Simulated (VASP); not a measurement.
Here is a VASP 6.6.1 calculation.

Contents of INCAR:

```
SYSTEM = Co
  ALGO = Normal
  EDIFF = 1E-6
  ENCUT = 600
  GGA_COMPAT = .False.
  ISIF = 2
  ISMEAR = -1
  LASPH = .True.
  LCHARG = .True.
  LMAXMIX = 4
  LNONCOLLINEAR = .True.
  LORBIT = 11
  LORBMOM = .True.
  LREAL = .False.
  LSORBIT = .True.
  LVHAR = .True.
  LWAVE = .False.
  MAGMOM = 0 0 1.546
  NBANDS = 20
  NELM = 200
  PREC = Accurate
  SIGMA = 0.05
```

KPOINTS

```
k-points
0
Gamma
  14 14 14
  0 0 0
```

File POSCAR:

```
Co
1.0
    2.2550773701      0.0000000000      0.0000000000
    0.0000000000      2.2550773701      0.0000000000
    0.0000000000      0.0000000000      2.2550773701
Co
1
Direct
    0.0000000000      0.0000000000      0.0000000000
```

Potentials or basis: VASP PAW LDA potentials, release 64 (Co).

Launch:

```sh
$ cat potpaw_LDA.64/Co/POTCAR > POTCAR
$ mpirun -np 1 vasp_ncl > vasp.out
```

Question: What does it give for the pressure?

Answer: -1.4 GPa.

Question: Predict the net moment.

Answer: 1.49 μB per cell.

Moments on the atoms (μB; x, y, z):
```
Co  0.00 0.00 1.48
```

Cost: the LDA single point with spin-orbit coupling behind this took 4.9 min on one MPI rank of Intel Xeon 8259CL. The host was shared, so the time is rough.
